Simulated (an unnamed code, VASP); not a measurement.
Two plane-wave programs on NiO2

```xyz
3
Lattice="2.7478 0.0000 0.0000 -1.3739 2.3797 0.0000 0.0000 0.0000 5.1044" Properties=species:S:1:pos:R:3 pbc="T T T"
Ni    0.0000    0.0000    2.5522
O     1.3739    0.7932    3.5101
O     0.0000    1.5865    1.5943
```

Alike in both runs: task single point; functional PBEsol; k mesh 12 × 12 × 6; occupations gaussian, width 0.05 eV; no spin polarisation.

|  | VASP | unnamed code |
| --- | --- | --- |
| version | VASP 6.6.1 | unnamed code |
| potentials or method | VASP PAW PBE potentials, release 64 (Ni_sv_GW, O) | scalar-relativistic, plane waves, PAW |
| plane-wave cutoff (eV) | 700 | 520 |
| valence electrons in the cell | 30 | 30 |

The unnamed code gave:

```
gap on the k mesh at the Fermi level (eV)                     : 1.15
least direct gap on the mesh (eV)                             : 1.35
pressure (GPa)                                                : 2.2
traceless stress, the component that is largest in VASP (GPa) : -3.64
rms of the force components (eV/Å)                            : 0.072
```

Question: What did VASP give for the same quantities?

Answer: gap on the k mesh at the Fermi level (eV): 1.14; least direct gap on the mesh (eV): 1.34; pressure (GPa): 2.5; traceless stress, the component that is largest in VASP (GPa): -4.05; rms of the force components (eV/Å): 0.049.

VASP's potentials were made for PBE, not for PBEsol. Atom by atom the forces differ by 0.023 eV/Å (rms over components). With one functional, cell and mesh, what is left measures potentials, basis and numerics.

Time and hardware:

- unnamed code: 4.5 s of wall time on 1 thread of an Intel Xeon Platinum 8375C (Ice Lake), started by `dft run input.yaml --threads 1 --pin off --max-ram 2048MiB --backend cpu --events-out ev --progress --plain --runs-dir out`.

Each run was timed once on a host shared with other jobs, which can slow it. A run may also have computed things that aren't shown. The unnamed code was a development build.
